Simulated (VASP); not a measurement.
# CoO (Fm-3m) in VASP: further runs, part 2 of 2

VASP 6.6.1. Earlier steps stand in the parts before.

**3. Single point, r2SCAN+U, collinear spin**

POSCAR reads:

```
CoO
1.0
    0.0000000000      2.1315016600      2.1315016600
    2.1315016600      0.0000000000      2.1315016600
    2.1315016600      2.1315016600      0.0000000000
Co O
1 1
Direct
    0.0000000000      0.0000000000      0.0000000000
    0.5000000000      0.5000000000      0.5000000000
```

INCAR.step1 reads:

```
SYSTEM = CoO
ALGO = Normal
EDIFF = 1E-5
ENCUT = 660
GGA = PE
GGA_COMPAT = .False.
ISMEAR = 0
ISPIN = 2
LASPH = .True.
LCHARG = .False.
LDAU = .True.
LDAUJ = 0 0
LDAUL = 2 -1
LDAUTYPE = 2
LDAUU = 4 0
LMAXMIX = 4
LREAL = .False.
LWAVE = .True.
MAGMOM = 1.04 -0.05
NBANDS = 18
NELM = 200
PREC = Accurate
SIGMA = 0.05
```

INCAR.step2 reads:

```
SYSTEM = CoO
ALGO = Normal
EDIFF = 1E-6
ENCUT = 660
GGA_COMPAT = .False.
ISIF = 2
ISMEAR = 0
ISPIN = 2
ISTART = 1
LASPH = .True.
LCHARG = .True.
LDAU = .True.
LDAUJ = 0 0
LDAUL = 2 -1
LDAUPRINT = 1
LDAUTYPE = 2
LDAUU = 4 0
LELF = .True.
LMAXMIX = 4
LMIXTAU = .True.
LORBIT = 11
LREAL = .False.
LVHAR = .True.
LWAVE = .False.
MAGMOM = 1.04 -0.05
METAGGA = R2SCAN
NBANDS = 18
NELM = 200
PREC = Accurate
SIGMA = 0.05
```

KPOINTS reads:

```
k-points
0
Gamma
  8 8 8
  0 0 0
```

Potentials or basis: VASP PAW PBE potentials, release 64 (Co, O).

Command:

```console
cat potpaw_PBE.64/Co/POTCAR potpaw_PBE.64/O/POTCAR > POTCAR
cp INCAR.step1 INCAR
mpirun -np 1 vasp_std > vasp.out
cp INCAR.step2 INCAR
mpirun -np 1 vasp_std > vasp.out
```

Run time: 2.1 min. Hardware: 1 thread of Intel Xeon 8481C, shared host; peak memory 0.2 GiB.

It converged, with:

* Free energy: -19.0893 eV
* Pressure: -8.0 GPa
* Band gap on the k mesh: zero (filled and empty bands overlap)
* Net moment: 3.00 μB per cell
* Site moments: Co +2.80; O +0.22 μB
* Valence electrons inside the program's atomic spheres: Co 7.79; O 5.04

Levels at points of the mesh, in eV from the Fermi level:
Spin up:
| k point | band 5 | band 6 | band 7 | band 8 | band 9 | band 10 | band 11 | band 12 | band 13 | band 14 |
| --- | --- | --- | --- | --- | --- | --- | --- | --- | --- | --- |
| (0.00, 0.00, 0.00) | -4.83 | -4.83 | -2.50 | -2.50 | -2.50 | 2.06 | 18.11 | 18.11 | 18.11 | 18.17 |
| (0.50, 0.00, 0.00) | -4.27 | -4.27 | -3.19 | -0.52 | -0.52 | 6.22 | 10.63 | 14.71 | 14.71 | 20.94 |
| (0.50, 0.50, 0.00) | -4.63 | -3.98 | -3.98 | -3.75 | -3.75 | 6.94 | 11.28 | 11.66 | 17.30 | 17.30 |
Spin down:
```tsv
k point	band 3	band 4	band 5	band 6	band 7	band 8	band 9	band 10
(0.00, 0.00, 0.00)	-1.94	-1.94	-1.14	-1.14	-1.14	2.79	3.28	3.28
(0.50, 0.00, 0.00)	-3.63	-3.63	-0.08	-0.08	0.21	5.58	5.58	6.65
(0.50, 0.50, 0.00)	-3.24	-3.24	-2.16	0.01	0.01	3.83	4.19	8.13
```

Eigenvalues of the final occupation matrices:
```tsv
site	spin	trace	eigenvalues
site 1 d	1	4.95	0.97 0.97 0.97 1.02 1.02
site 1 d	2	2.19	0.11 0.11 0.66 0.66 0.66
```

Caveat: the cell stands under tension; the PAW data sets were made with another functional, which shifts forces and pressure a little; a cell with one magnetic atom can't hold antiferromagnetic order, which such compounds often take.

**4. Single point, r2SCAN+U, collinear spin, ferromagnetic start**

POSCAR is that of step 3.

INCAR.step1 reads:

```
PREC = Accurate
ENCUT = 660
ISMEAR = 0
SIGMA = 0.05
LREAL = False
LASPH = True
NELM = 200
ISPIN = 2
MAGMOM = 2.93 0.15
LMAXMIX = 4
LDAU = True
LDAUTYPE = 2
LDAUL = 2 -1
LDAUU = 4 0
LDAUJ = 0 0
NBANDS = 18
GGA = PE
ALGO = Normal
EDIFF = 1E-5
LWAVE = True
LCHARG = False
GGA_COMPAT = False
```

INCAR.step2 reads:

```
PREC = Accurate
ENCUT = 660
EDIFF = 1E-6
ISMEAR = 0
SIGMA = 0.05
LREAL = False
LASPH = True
NELM = 200
ALGO = Normal
ISIF = 2
LWAVE = False
LCHARG = False
ISPIN = 2
MAGMOM = 2.93 0.15
LORBIT = 11
LMAXMIX = 4
LDAU = True
LDAUTYPE = 2
LDAUL = 2 -1
LDAUU = 4 0
LDAUJ = 0 0
LDAUPRINT = 1
METAGGA = R2SCAN
LMIXTAU = True
NBANDS = 18
ISTART = 1
GGA_COMPAT = False
```

KPOINTS reads:

```
Automatic mesh
0
Gamma
  8 8 8
```

Command:

```console
cat potpaw_PBE.64/Co/POTCAR potpaw_PBE.64/O/POTCAR > POTCAR
cp INCAR.step1 INCAR
mpirun -np 1 vasp_std > vasp.out
cp INCAR.step2 INCAR
mpirun -np 1 vasp_std > vasp.out
```

It took 1.8 min on 1 thread of Intel Xeon 8481C, shared host; peak memory 0.2 GiB.

It converged, with:

```
Free energy                                           : -19.0893 eV
Pressure                                              : -8.0 GPa
Band gap on the k mesh                                : zero (filled and empty bands overlap)
Net moment                                            : 3.00 μB per cell
Site moments                                          : Co +2.80; O +0.22 μB
Valence electrons inside the program's atomic spheres : Co 7.79; O 5.04
```

Levels at points of the mesh, in eV from the Fermi level:
Spin up:
```
           k point  band 7  band 8  band 9  band 10  band 11  band 12
(0.00, 0.00, 0.00)   -2.50   -2.50   -2.50     2.06    18.11    18.11
(0.50, 0.00, 0.00)   -3.19   -0.52   -0.52     6.22    10.63    14.71
(0.50, 0.50, 0.00)   -3.98   -3.75   -3.75     6.94    11.28    11.66
```
Spin down:
```csv
k point,band 4,band 5,band 6,band 7,band 8,band 9
"(0.00, 0.00, 0.00)",-1.94,-1.14,-1.14,-1.14,2.79,3.28
"(0.50, 0.00, 0.00)",-3.63,-0.08,-0.08,0.21,5.58,5.58
"(0.50, 0.50, 0.00)",-3.24,-2.16,0.01,0.01,3.83,4.19
```

Eigenvalues of the final occupation matrices:
| site | spin | trace | eigenvalues |
| --- | --- | --- | --- |
| site 1 d | 1 | 4.95 | 0.97 0.97 0.97 1.02 1.02 |
| site 1 d | 2 | 2.19 | 0.11 0.11 0.66 0.66 0.66 |

Caveat: the cell stands under tension; the PAW data sets were made with another functional, which shifts forces and pressure a little; a cell with one magnetic atom can't hold antiferromagnetic order, which such compounds often take. The state reached can hang on the start; a lower one may exist.

**5. Single point, r2SCAN+U, collinear spin**

POSCAR is that of step 4.

INCAR.step1 reads:

```
ALGO     = Normal         # electronic algorithm
EDIFF    = 1E-5           # SCF threshold, eV
ENCUT    = 660            # plane-wave cutoff, eV
GGA      = PE             # functional
GGA_COMPAT= F            
ISMEAR   = 0              # smearing method
ISPIN    = 2              # spin polarisation
LASPH    = T              # aspherical terms in the spheres
LCHARG   = F              # write CHGCAR
LDAU     = T              # DFT+U
LDAUJ    = 0 0          
LDAUL    = 2 -1           # shell
LDAUTYPE = 2            
LDAUU    = 4 0            # U, eV
LMAXMIX  = 4              # l up to which the mixer works
LREAL    = F              # projectors in reciprocal space
LWAVE    = T              # write WAVECAR
MAGMOM   = 1.04 -0.05     # initial moments
NBANDS   = 18             # bands
NELM     = 200            # most SCF steps
PREC     = Accurate       # precision mode
SIGMA    = 0.05           # smearing width, eV
```

INCAR.step2 reads:

```
ALGO     = Normal         # electronic algorithm
EDIFF    = 1E-6           # SCF threshold, eV
ENCUT    = 660            # plane-wave cutoff, eV
GGA_COMPAT= F            
ISIF     = 2              # what is computed and relaxed
ISMEAR   = 0              # smearing method
ISPIN    = 2              # spin polarisation
ISTART   = 1            
LASPH    = T              # aspherical terms in the spheres
LCHARG   = F              # write CHGCAR
LDAU     = T              # DFT+U
LDAUJ    = 0 0          
LDAUL    = 2 -1           # shell
LDAUPRINT= 1            
LDAUTYPE = 2            
LDAUU    = 4 0            # U, eV
LMAXMIX  = 4              # l up to which the mixer works
LMIXTAU  = T            
LORBIT   = 11             # projections on sites
LREAL    = F              # projectors in reciprocal space
LWAVE    = F              # write WAVECAR
MAGMOM   = 1.04 -0.05     # initial moments
METAGGA  = R2SCAN         # meta-GGA
NBANDS   = 18             # bands
NELM     = 200            # most SCF steps
PREC     = Accurate       # precision mode
SIGMA    = 0.05           # smearing width, eV
```

KPOINTS reads:

```
k-points
0
Gamma
  8 8 8
```

Command:

```console
cat potpaw_PBE.64/Co/POTCAR potpaw_PBE.64/O/POTCAR > POTCAR
cp INCAR.step1 INCAR
mpirun -np 1 vasp_std > vasp.out
cp INCAR.step2 INCAR
mpirun -np 1 vasp_std > vasp.out
```

It took 1.8 min on 1 thread of Intel Xeon 8481C, shared host; peak memory 0.2 GiB.

Results (log left out):

| Property | Result |
| --- | --- |
| Free energy | -19.0893 eV |
| Pressure | -8.0 GPa |
| Band gap on the k mesh | zero (filled and empty bands overlap) |
| Net moment | 3.00 μB per cell |
| Site moments | Co +2.80; O +0.22 μB |
| Valence electrons inside the program's atomic spheres | Co 7.79; O 5.04 |

Levels at points of the mesh, in eV from the Fermi level:
Spin up:
```tsv
k point	band 6	band 7	band 8	band 9	band 10	band 11	band 12	band 13
(0.00, 0.00, 0.00)	-4.83	-2.50	-2.50	-2.50	2.06	18.11	18.11	18.11
(0.50, 0.00, 0.00)	-4.27	-3.19	-0.52	-0.52	6.22	10.63	14.71	14.71
(0.50, 0.50, 0.00)	-3.98	-3.98	-3.75	-3.75	6.94	11.28	11.66	17.30
```
Spin down:
```csv
k point,band 3,band 4,band 5,band 6,band 7,band 8,band 9,band 10
"(0.00, 0.00, 0.00)",-1.94,-1.94,-1.14,-1.14,-1.14,2.79,3.28,3.28
"(0.50, 0.00, 0.00)",-3.63,-3.63,-0.08,-0.08,0.21,5.58,5.58,6.65
"(0.50, 0.50, 0.00)",-3.24,-3.24,-2.16,0.01,0.01,3.83,4.19,8.13
```

Eigenvalues of the final occupation matrices:
```csv
site,spin,trace,eigenvalues
site 1 d,1,4.95,0.97 0.97 0.97 1.02 1.02
site 1 d,2,2.19,0.11 0.11 0.66 0.66 0.66
```

Caveat: the cell stands under tension; the PAW data sets were made with another functional, which shifts forces and pressure a little; a cell with one magnetic atom can't hold antiferromagnetic order, which such compounds often take.
